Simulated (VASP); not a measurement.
Wanted: the native input for a VASP 6.6.1 run.

* Task: single point
* Functional: PBEsol
* Potentials or basis: VASP PAW PBE potentials, release 64 (Ba_sv)
* Cutoff: 520 eV
* k mesh: 12 × 12 × 12
* Occupations: gaussian, width 0.1 eV
* Spin: no spin polarisation
* Dipole correction: no
* Further INCAR settings: ALGO = Fast; EDIFF = 1e-06; NBANDS = 11

The structure of Ba lies in POSCAR:

```
Ba
1.0
    2.1065583118     -3.6548993007      0.0000000000
    2.1065583118      3.6548993007      0.0000000000
    0.0000000000      0.0000000000      3.8918448962
Ba
1
Direct
    0.0000000000      0.0000000000      0.0000000000
```

This isn't the form of Ba at room conditions, which is bcc.

One way to write it, as run:

INCAR

```
SYSTEM = Ba
ALGO     = Fast           ! electronic algorithm
EDIFF    = 1E-6           ! SCF threshold, eV
ENCUT    = 520            ! plane-wave cutoff, eV
GGA      = PS             ! functional
ISIF     = 2              ! what is computed and relaxed
ISMEAR   = 0              ! smearing method
LASPH    = .True.         ! aspherical terms in the spheres
LCHARG   = .True.         ! write CHGCAR
LELF     = .True.         ! ELF
LREAL    = .False.        ! projectors in reciprocal space
LVHAR    = .True.       
LWAVE    = .False.        ! write WAVECAR
NBANDS   = 11             ! bands
NELM     = 60             ! most SCF steps
PREC     = Accurate       ! precision mode
SIGMA    = 0.1            ! smearing width, eV
```

KPOINTS

```
k-points
0
Gamma
  12 12 12
  0 0 0
```

Potentials or basis: VASP PAW PBE potentials, release 64 (Ba_sv).

Run with:

```console
$ cat potpaw_PBE.64/Ba_sv/POTCAR > POTCAR
$ mpirun -np 1 vasp_std > vasp.out
```

It gave:

```json
{"Pressure": "-0.4 GPa", "Band gap on the k mesh": "zero (bands 5 and 6 overlap by 0.62 eV)"}
```

Caveat: the PAW data sets were made with another functional, which shifts forces and pressure a little; spin-orbit coupling is left out, which moves the levels of the heavy elements.

It took 3.7 min on 1 thread of Intel Xeon 8259CL (shared host), peak memory 0.32 GiB.
